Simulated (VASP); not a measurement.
A run of VASP 6.6.1:

The input INCAR:

```
PREC = Accurate ; ENCUT = 600
EDIFF = 1E-6 ; ISMEAR = 0
SIGMA = 0.1 ; LREAL = False
LASPH = True ; NELM = 60
ALGO = Fast ; ISIF = 4
LWAVE = False ; LCHARG = False
GGA = PE ; IBRION = 2
NSW = 50 ; EDIFFG = -0.01
```

KPOINTS

```
Automatic mesh
0
Gamma
  8 8 8
```

The input POSCAR:

```
Y5F
1.0
   -3.9442930522      3.9442930522      2.4805046178
    3.9442930522     -3.9442930522      2.4805046178
    3.9442930522      3.9442930522     -2.4805046178
Y F
5 1
Direct
    0.9005636366      0.6987464054      0.5993100420
    0.0994363634      0.3012535946      0.4006899580
    0.3012535946      0.9005636366      0.2018172312
    0.6987464054      0.0994363634      0.7981827688
    0.5000000000      0.5000000000      0.0000000000
    0.0000000000      0.0000000000      0.0000000000
```

Potentials or basis: VASP PAW PBE potentials, release 64 (Y_sv, F).

Command:

```sh
$ cat potpaw_PBE.64/Y_sv/POTCAR potpaw_PBE.64/F/POTCAR > POTCAR
$ mpirun -np 1 vasp_std > vasp.out
```

Hardware: 1 thread of Oxide Virtual Turin-like Processor (shared host).

How long does it take, and how much memory?

Run time: 51 min on 1 thread of Oxide Virtual Turin-like Processor, on a shared host, peak memory 0.65 GiB. Counts: scf iterations 35, k points 78, ion steps 3.
